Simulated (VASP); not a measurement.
Write the native input for VASP 6.6.1 that does the following.

* Task: single point
* Functional: PBE
* Potentials or basis: VASP PAW PBE potentials, release 64 (Al, O)
* Cutoff: 600 eV
* k mesh: 3 × 3 × 5
* Occupations: gaussian, width 0.2 eV
* Spin: no spin polarisation
* Dipole correction: no
* Further INCAR settings: ALGO = Normal; EDIFF = 1e-06; NBANDS = 27

The structure of Al2O5 lies in POSCAR:

```
Al2O5
1.0
    5.8467525245      0.0000000000      0.0000000000
   -2.9233762622      5.0634362158      0.0000000000
    0.0000000000      0.0000000000      4.4270096895
Al O
2 5
Direct
    0.3333333333      0.6666666667      0.0000000000
    0.6666666667      0.3333333333      0.0000000000
    0.0000000000      0.0000000000      0.6385470974
    0.0000000000      0.0000000000      0.3614529026
    0.5000000000      0.5000000000      0.0000000000
    0.0000000000      0.5000000000      0.0000000000
    0.5000000000      0.0000000000      0.0000000000
```

One way to write it, as run:

INCAR

```
SYSTEM = Al2O5
PREC = Accurate
ENCUT = 600
EDIFF = 1E-6
ISMEAR = 0
SIGMA = 0.2
LREAL = .FALSE.
LASPH = .TRUE.
NELM = 120
ALGO = Normal
ISIF = 2
LWAVE = .FALSE.
LCHARG = .FALSE.
GGA = PE
NBANDS = 27
GGA_COMPAT = .FALSE.
```

KPOINTS

```
Automatic mesh
0
G
  3 3 5
  0 0 0
```

Potentials or basis: VASP PAW PBE potentials, release 64 (Al, O).

Command:

```sh
$ cat potpaw_PBE.64/Al/POTCAR potpaw_PBE.64/O/POTCAR > POTCAR
$ mpirun -np 1 vasp_std > vasp.out
```

It gave:

```yaml
Pressure: 0.6 GPa
Largest_force: 0.991 eV/Å
Band_gap_on_the_k_mesh: zero (bands 18 and 19 overlap by 0.11 eV)
```

Caveat: the k points lie up to 0.41 Å⁻¹ apart; the standard files for N, O and F lose accuracy on very short bonds.

It took 33 s on 1 thread of Intel Xeon 8481C (shared host), peak memory 0.27 GiB.
